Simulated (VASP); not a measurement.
Here is a VASP 6.6.1 calculation.

INCAR

```
SYSTEM = YbB2
PREC = Accurate
ENCUT = 520
EDIFF = 1E-6
ISMEAR = 0
SIGMA = 0.05
LREAL = .FALSE.
LASPH = .TRUE.
NELM = 80
ALGO = Normal
ISIF = 2
LWAVE = .FALSE.
LCHARG = .FALSE.
GGA = PE
NBANDS = 22
```

KPOINTS

```
Automatic mesh
0
G
  14 14 10
  0 0 0
```

File POSCAR:

```
YbB2
1.0
    3.2677986962      0.0000000000      0.0000000000
   -1.6338993481      2.8299966854      0.0000000000
    0.0000000000      0.0000000000      3.9060740194
Yb B
1 2
Direct
    0.0000000000      0.0000000000      0.0000000000
    0.3333333333      0.6666666667      0.5000000000
    0.6666666667      0.3333333333      0.5000000000
```

Potentials or basis: VASP PAW PBE potentials, release 64 (Yb, B).

Run with:

```console
$ cat potpaw_PBE.64/Yb/POTCAR potpaw_PBE.64/B/POTCAR > POTCAR
$ mpirun -np 1 vasp_std > vasp.out
```

(1) What does it give for the pressure?

(2) Predict the band gap on the k mesh.

## Answers

(1) -3.1 GPa.

(2) zero (bands 15 and 16 overlap by 1.20 eV).

Caveat: the cell stands under tension; spin-orbit coupling is left out, which moves the levels of the heavy elements.

The PBE single point behind this (3 atoms in its input) took 5.6 min of wall time on one MPI rank of Intel Xeon Platinum 8488C (Sapphire Rapids). The host was shared with other jobs.
